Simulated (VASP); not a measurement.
# AlGaN2 (P-4m2) in VASP: a series of runs

Runs on AlGaN2. Level: LDA. Tasks: relaxation of the atoms.

Everything below comes from runs of VASP 6.6.1. Logs are shortened: lines on timing, memory, paths and dates and some standing lists are left out, and cuts for length are marked.

### 1 The cell of the first run

It takes space group P-4m2 (No. 115, tetragonal). Conventional cell: a = 3.101 Å, b = 3.101 Å, c = 4.779 Å, α = 90.00°, β = 90.00°, γ = 90.00°. Within 2.6 Å of Al (site symmetry -4m2) lie 4 N at 1.93 Å. Within 2.6 Å of Ga (site symmetry -4m2) lie 4 N at 1.99 Å. Within 2.6 Å of N (site symmetry 2mm) lie 2 Al at 1.93 Å and 2 Ga at 1.99 Å.

### 2 Relaxation of the atoms, LDA (11.49 Å³/atom)

The input, INCAR:

```
PREC = Accurate
ENCUT = 520
EDIFF = 1E-6
ISMEAR = 0
SIGMA = 0.05
LREAL = F
LASPH = T
NELM = 60
ALGO = Normal
ISIF = 2
LWAVE = F
LCHARG = F
GGA = CA
IBRION = 2
NSW = 50
EDIFFG = -0.01
```

The input, KPOINTS:

```
Automatic mesh
0
Gamma
  8 8 6
```

The input, POSCAR:

```
AlGaN2
1.0
    3.1007004431      0.0000000000      0.0000000000
    0.0000000000      3.1007004431      0.0000000000
    0.0000000000      0.0000000000      4.7791095930
Al Ga N
1 1 2
Direct
    0.5000000000      0.5000000000      0.5000000000
    0.0000000000      0.0000000000      0.0000000000
    0.5000000000      0.0000000000      0.7400738390
    0.0000000000      0.5000000000      0.2599261610
```

Potentials or basis: VASP PAW LDA potentials, release 64 (Al, Ga_d, N).

Run with:

```sh
> cat potpaw_LDA.64/Al/POTCAR potpaw_LDA.64/Ga_d/POTCAR potpaw_LDA.64/N/POTCAR > POTCAR
> mpirun -np 1 vasp_std > vasp.out
```

OUTCAR:

```text
PREC = Accurate
   ENCUT = 520
   EDIFF = 1E-6
   ISMEAR = 0
   LREAL = F
   LASPH = T
   NELM = 60
   ISIF = 2
   GGA = CA
   IBRION = 2
   NSW = 50
   EDIFFG = -0.01

 ion  position               nearest neighbor table
   1  0.500  0.500  0.500-   3 1.93   4 1.93   3 1.93   4 1.93
   2  0.000  0.000  0.000-   3 1.99   4 1.99   4 1.99   3 1.99
   3  0.500  0.000  0.740-   1 1.93   1 1.93   2 1.99   2 1.99
   4  0.000  0.500  0.260-   1 1.93   1 1.93   2 1.99   2 1.99

  LATTYP: Found a simple tetragonal cell.
 ALAT       =     3.1007004431
 C/A-ratio  =     1.5413000000

  Lattice vectors:

 A1 = (   3.1007004431,   0.0000000000,   0.0000000000)
 A2 = (   0.0000000000,   3.1007004431,   0.0000000000)
 A3 = (   0.0000000000,   0.0000000000,   4.7791095930)

Analysis of symmetry for initial positions (statically):
=====================================================================
 Subroutine PRICEL returns:
 Original cell was already a primitive cell.

 Routine SETGRP: Setting up the symmetry group for a
 simple tetragonal supercell.

 Subroutine GETGRP returns: Found  8 space group operations
 (whereof  8 operations were pure point group operations)
 out of a pool of 16 trial point group operations.

The static configuration has the point symmetry D_2d.

Analysis of symmetry for dynamics (positions and initial velocities):
=====================================================================
 Subroutine PRICEL returns:
 Original cell was already a primitive cell.

 Routine SETGRP: Setting up the symmetry group for a
 simple tetragonal supercell.

 Subroutine GETGRP returns: Found  8 space group operations
 (whereof  8 operations were pure point group operations)
 out of a pool of 16 trial point group operations.

The dynamic configuration has the point symmetry D_2d.

 Subroutine INISYM returns: Found  8 space group operations
 (whereof  8 operations are pure point group operations),
 and found     1 'primitive' translations

----------------------------------------------------------------------------------------

                                     Primitive cell

  volume of cell :      45.9480

  direct lattice vectors                    reciprocal lattice vectors
     3.100700443  0.000000000  0.000000000     0.322507775  0.000000000  0.000000000
     0.000000000  3.100700443  0.000000000     0.000000000  0.322507775  0.000000000
     0.000000000  0.000000000  4.779109593     0.000000000  0.000000000  0.209243998

  length of vectors
     3.100700443  3.100700443  4.779109593     0.322507775  0.322507775  0.209243998

  position of ions in fractional coordinates (direct lattice)
     0.500000000  0.500000000  0.500000000
     0.000000000  0.000000000  0.000000000
     0.500000000  0.000000000  0.740073839
     0.000000000  0.500000000  0.259926161

  ion indices of the primitive-cell ions
   primitive index   ion index
                 1           1
                 2           2
                 3           3
                 4           4

----------------------------------------------------------------------------------------

 KPOINTS: Automatic mesh

Automatic generation of k-mesh.
 Grid dimensions read from file:
 generate k-points for:    8    8    6

 Generating k-lattice:

  Cartesian coordinates                     Fractional coordinates (reciprocal lattice)
     0.040313472  0.000000000  0.000000000     0.125000000  0.000000000  0.000000000
     0.000000000  0.040313472  0.000000000     0.000000000  0.125000000  0.000000000
     0.000000000  0.000000000  0.034874000     0.000000000  0.000000000  0.166666667

  Length of vectors
     0.040313472  0.040313472  0.034874000
[... 56 lines left out ...]
   EDIFFG = -.1E-01   stopping-criterion for IOM
   NSW    =     50    number of steps for IOM
   IBRION =      2    ionic relax: 0-MD 1-quasi-New 2-CG
   NFREE  =      1    steps in history (QN), initial steepest desc. (CG)
   ISIF   =      2    stress and relaxation
   ISYM   =      2    0-nonsym 1-usesym 2-fastsym
   POTIM  = 0.5000    time-step for ionic-motion
   TEBEG  =    0.0;   TEEND  =   0.0 temperature during run
   PSTRESS=    0.0 pullay stress
   NELECT =      26.0000    total number of electrons
   NUPDOWN=      -1.0000    fix difference up-down
   EMIN   =  10.00;   EMAX   =-10.00  energy-range for DOS
   EFERMI =   0.00;   METHOD = LEGACY
   ISMEAR =     0;   SIGMA  =   0.05  broadening in eV -4-tet -1-fermi 0-gaus
   EFERMI_NEDOS =   21; number of points for ismear=-14 and -15
   IALGO  =     38    algorithm
   IMIX   =      4    mixing-type and parameters
     AMIX     =   0.40;   BMIX     =  1.00
     AMIX_MAG =   1.60;   BMIX_MAG =  1.00
  volume/ion in A,a.u.               =      11.49        77.52
  Fermi-wavevector in a.u.,A,eV,Ry     =   1.354078  2.558837 24.946659  1.833528
  Thomas-Fermi vector in A             =   2.481280
   LORBIT       =      0    0 simple, 1 ext, 2 COOP (PROOUT), +10 PAW based schemes
   GGA     = CA    functional components
   LHFCALC =     F    Hartree Fock is set to
   AEXX    =    0.0000 exact exchange contribution
   IVDW    =     0    specifies the selected vdW correction
   LEPSILON=     F    determine dielectric tensor
   LRPA    =     F    only Hartree local field effects (RPA)
 conjugate gradient relaxation of ions
 non-spin polarized calculation
 Gauss-broadening in eV      SIGMA  =   0.05
  energy-cutoff  :      520.00
  volume of cell :       45.95
 maximum number of plane-waves:      1272
 NGX is ok and might be reduce to    24

--------------------------------------- Ionic step        1  -------------------------------------------

 number of electron      25.9999996 magnetization

 Free energy of the ion-electron system (eV)
  ---------------------------------------------------
  ext. energy  EPLUGINS =         0.00000000
  ---------------------------------------------------
  free energy    TOTEN  =       -30.05987216 eV

  energy without entropy =      -30.05987216  energy(sigma->0) =      -30.05987216

------------------------ aborting loop because EDIFF is reached ----------------------------------------

  FORCE on cell =-STRESS in cart. coord.  units (eV):
  Direction    XX          YY          ZZ          XY          YZ          ZX
  --------------------------------------------------------------------------------------
  -------------------------------------------------------------------------------------
  Total       -2.3668642     -2.3668642     -6.6441043      0.0000000      0.0000000      0.0000000
  in kB      -82.5310387    -82.5310387   -231.6756611      0.0000000      0.0000000      0.0000000
  external PRESSURE =    -132.2459128 kB  Pullay stress =       0.0000000 kB

 VOLUME and BASIS-vectors are now :
 -----------------------------------------------------------------------------
  energy-cutoff  :      520.00
  volume of cell :       45.95
      direct lattice vectors                 reciprocal lattice vectors
     3.100700443  0.000000000  0.000000000     0.322507775  0.000000000  0.000000000
     0.000000000  3.100700443  0.000000000     0.000000000  0.322507775  0.000000000
     0.000000000  0.000000000  4.779109593     0.000000000  0.000000000  0.209243998

 POSITION                                       TOTAL-FORCE (eV/Angst)
 -----------------------------------------------------------------------------------
      1.55035      1.55035      2.38955         0.000000     -0.000000      0.000000
      0.00000      0.00000      0.00000        -0.000000      0.000000      0.000000
      1.55035      0.00000      3.53689         0.000000      0.000000      0.093977
      0.00000      1.55035      1.24222         0.000000      0.000000     -0.093977
 -----------------------------------------------------------------------------------
    total drift:                                0.000000      0.000000      0.000000

  FREE ENERGIE OF THE ION-ELECTRON SYSTEM (eV)
  ---------------------------------------------------
  free  energy   TOTEN  =       -30.0598721581 eV

  energy  without entropy=      -30.0598721581  energy(sigma->0) =      -30.05987216

--------------------------------------- Ionic step        2  -------------------------------------------

 number of electron      25.9999995 magnetization

 Free energy of the ion-electron system (eV)
  ---------------------------------------------------
  ext. energy  EPLUGINS =         0.00000000
  ---------------------------------------------------
  free energy    TOTEN  =       -30.06026769 eV

  energy without entropy =      -30.06026769  energy(sigma->0) =      -30.06026769

 E-fermi :   5.2936     XC(G=0): -11.4803

 val. band max:        5.0415515037   @ k =   0.0000   0.0000   0.0000
 cond. band min:       7.3527391936   @ k =   0.0000   0.0000   0.0000
 fundamental gap:      2.3111876900
 Fermi energy:         5.2936296879

 k-point     1 :       0.0000    0.0000    0.0000
  band No.  band energies     occupation
      1     -10.1033      2.00000
      2      -9.0665      2.00000
      3      -8.2134      2.00000
      4      -8.2134      2.00000
      5      -8.1788      2.00000
      6      -8.0749      2.00000
[... 457 lines left out ...]
      4      -8.1673      2.00000
      5      -8.1339      2.00000
      6      -7.2676      2.00000
[... 9 lines left out ...]
     16      12.6696      0.00000
     17      13.5092      0.00000

 [... further k-points ...]
[... 5 lines left out ...]
  --------------------------------------------------------------------------------------
  -------------------------------------------------------------------------------------
  Total       -2.3766530     -2.3766530     -6.6397971      0.0000000      0.0000000      0.0000000
  in kB      -82.8723691    -82.8723691   -231.5254732      0.0000000      0.0000000      0.0000000
  external PRESSURE =    -132.4234038 kB  Pullay stress =       0.0000000 kB

 VOLUME and BASIS-vectors are now :
 -----------------------------------------------------------------------------
  energy-cutoff  :      520.00
  volume of cell :       45.95
      direct lattice vectors                 reciprocal lattice vectors
     3.100700443  0.000000000  0.000000000     0.322507775  0.000000000  0.000000000
     0.000000000  3.100700443  0.000000000     0.000000000  0.322507775  0.000000000
     0.000000000  0.000000000  4.779109593     0.000000000  0.000000000  0.209243998

 POSITION                                       TOTAL-FORCE (eV/Angst)
 -----------------------------------------------------------------------------------
      1.55035      1.55035      2.38955         0.000000      0.000000      0.000000
      3.10070      0.00000      0.00000         0.000000     -0.000000      0.000000
      1.55035      0.00000      3.54143         0.000000     -0.000000     -0.006702
      0.00000      1.55035      1.23768         0.000000     -0.000000      0.006702
 -----------------------------------------------------------------------------------
    total drift:                                0.000000      0.000000     -0.000000

  FREE ENERGIE OF THE ION-ELECTRON SYSTEM (eV)
  ---------------------------------------------------
  free  energy   TOTEN  =       -30.0602676922 eV

  energy  without entropy=      -30.0602676922  energy(sigma->0) =      -30.06026769

 reached required accuracy - stopping structural energy minimisation
```

Wall time 23 s (1 thread of Intel Xeon 6975P-C (Granite Rapids), shared host); peak memory 0.17 GiB.

Results:

```yaml
Free_energy: -30.0603 eV
Energy_gained_by_relaxing: 0.1 meV/atom
Ionic_steps: 2
Pressure_after_relaxing: -13.2 GPa
Largest_force_after_relaxing: 0.007 eV/Å
Band_gap_on_the_k_mesh: 2.31 eV
```

Forces in eV/Å, atoms in the order of the input:
```
Al   0.000  0.000  0.000
Ga   0.000  0.000  0.000
N    0.000  0.000 -0.007
N    0.000  0.000  0.007
```

The path:
| step | energy change (eV) | largest force (eV/Å) | pressure (GPa) |
| --- | --- | --- | --- |
| 1 | 0.0000 | 0.0940 | -13.22 |
| 2 | -0.0004 | 0.0067 | -13.24 |

Final structure:
```
CELL_PARAMETERS angstrom
3.10070 0.00000 0.00000
0.00000 3.10070 0.00000
0.00000 0.00000 4.77911
ATOMIC_POSITIONS crystal
Al 0.50000 0.50000 0.50000
Ga 0.00000 0.00000 0.00000
N 0.50000 0.00000 0.74102
N 0.00000 0.50000 0.25898
```

### 3 Relaxation of the atoms, LDA (11.49 Å³/atom)

The input, INCAR:

```
SYSTEM = AlGaN2
  PREC = Accurate
  ENCUT = 520
  EDIFF = 1E-6
  ISMEAR = 0
  SIGMA = 0.05
  LREAL = .FALSE.
  LASPH = .TRUE.
  NELM = 80
  ALGO = Normal
  ISIF = 2
  LWAVE = .FALSE.
  LCHARG = .FALSE.
  GGA = CA
  IBRION = 2
  NSW = 50
  EDIFFG = -0.01
```

The input, KPOINTS:

```
Automatic mesh
0
G
  8 8 6
  0 0 0
```

The input, POSCAR:

```
AlGaN2
1.0
    3.2945726927      0.0000000000      0.0000000000
    0.0000000000      3.2945726927      0.0000000000
    0.0000000000      0.0000000000      4.2331964528
Al Ga N
1 1 2
Direct
    0.5000000000      0.5000000000      0.5000000000
    0.0000000000      0.0000000000      0.0000000000
    0.5000000000      0.0000000000      0.7400738390
    0.0000000000      0.5000000000      0.2599261610
```

Potentials or basis: VASP PAW LDA potentials, release 64 (Al, Ga_d, N).

Run with:

```sh
> cat potpaw_LDA.64/Al/POTCAR potpaw_LDA.64/Ga_d/POTCAR potpaw_LDA.64/N/POTCAR > POTCAR
> mpirun -np 1 vasp_std > vasp.out
```

It took 32 s on 1 thread of Intel Xeon 6975P-C (Granite Rapids), shared host; peak memory 0.18 GiB.

Results (log left out):

* Free energy: -30.0833 eV
* Energy gained by relaxing: 0.3 meV/atom
* Ionic steps: 2
* Pressure after relaxing: -13.6 GPa
* Largest force after relaxing: 0.009 eV/Å
* Band gap on the k mesh: 2.44 eV

Forces in eV/Å, atoms in the order of the input:
```
Al   0.000  0.000  0.000
Ga   0.000  0.000  0.000
N    0.000  0.000 -0.009
N    0.000  0.000  0.009
```

Stress tensor (GPa, compression positive):
```
-16.97   0.00   0.00
  0.00 -16.97   0.00
  0.00   0.00  -6.75
```

Step by step:
```tsv
step	energy change (eV)	largest force (eV/Å)	pressure (GPa)
1	0.0000	0.1497	-13.53
2	-0.0012	0.0089	-13.56
```

Final structure:
```
Al Ga N
1.0
     3.29457    0.00000    0.00000
     0.00000    3.29457    0.00000
     0.00000    0.00000    4.23320
Al Ga N
1 1 2
Direct
  0.50000 0.50000 0.50000
  0.00000 0.00000 0.00000
  0.50000 0.00000 0.73837
  0.00000 0.50000 0.26163
```

Levels at points of the mesh, in eV from the valence-band top:
| k point | band 10 | band 11 | band 12 | band 13 | band 14 | band 15 | band 16 | band 17 |
| --- | --- | --- | --- | --- | --- | --- | --- | --- |
| (0.00, 0.00, 0.00) | -2.68 | -0.12 | -0.12 | 0.00 | 2.44 | 3.20 | 6.15 | 10.72 |
| (0.50, 0.00, 0.00) | -2.47 | -2.37 | -1.29 | -1.06 | 6.30 | 6.68 | 7.20 | 7.37 |
| (0.50, 0.50, 0.00) | -1.93 | -1.91 | -1.91 | -1.90 | 3.40 | 3.40 | 6.41 | 8.69 |
| (0.00, 0.00, 0.50) | -1.76 | -1.76 | -1.27 | -1.27 | 5.12 | 5.34 | 6.99 | 8.04 |
| (0.50, 0.00, 0.50) | -1.24 | -0.88 | -0.60 | -0.25 | 4.54 | 5.83 | 8.78 | 9.04 |
| (0.50, 0.50, 0.50) | -3.82 | -3.16 | -3.12 | -3.12 | 6.54 | 6.54 | 8.19 | 10.00 |

(Part 1 of 2 ends here.)
